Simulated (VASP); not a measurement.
A run of VASP 6.6.1:

The input INCAR:

```
SYSTEM = Bi
PREC     = Accurate       ! precision mode
ENCUT    = 520            ! plane-wave cutoff, eV
EDIFF    = 1E-6           ! SCF threshold, eV
ISMEAR   = 0              ! smearing method
SIGMA    = 0.02           ! smearing width, eV
LREAL    = .False.        ! projectors in reciprocal space
LASPH    = .True.         ! aspherical terms in the spheres
NELM     = 60             ! most SCF steps
ALGO     = Normal         ! electronic algorithm
ISIF     = 2              ! what is computed and relaxed
LWAVE    = .False.        ! write WAVECAR
LCHARG   = .False.        ! write CHGCAR
LDIPOL   = .True.       
IDIPOL   = 3            
DIPOL    = 0.5 0.5 0.500
GGA      = PE             ! functional
NBANDS   = 22             ! bands
```

File KPOINTS:

```
regular mesh
0
Gamma
  9 9 1
  0 0 0
```

POSCAR

```
Bi
1.0
    4.1400000000      0.0000000000      0.0000000000
   -2.0700000000      3.5853451717      0.0000000000
    0.0000000000      0.0000000000     28.0000000000
Bi
2
Direct
    0.3333333333      0.6666666667      0.5330178571
    0.6666666667      0.3333333333      0.4669821429
```

Potentials or basis: VASP PAW PBE potentials, release 64 (Bi_d).

Run with:

```console
$ cat potpaw_PBE.64/Bi_d/POTCAR > POTCAR
$ mpirun -np 1 vasp_std > vasp.out
```

Hardware: 1 thread of Intel(R) Xeon(R) 6975P-C (Granite Rapids), with other jobs on the host.

Problem. Estimate the wall time of this run.

Solution. Wall time 81 s on 1 thread of Intel(R) Xeon(R) 6975P-C (Granite Rapids), with other jobs on the host, peak memory 0.52 GiB. Counts: scf iterations 21, k points 12.
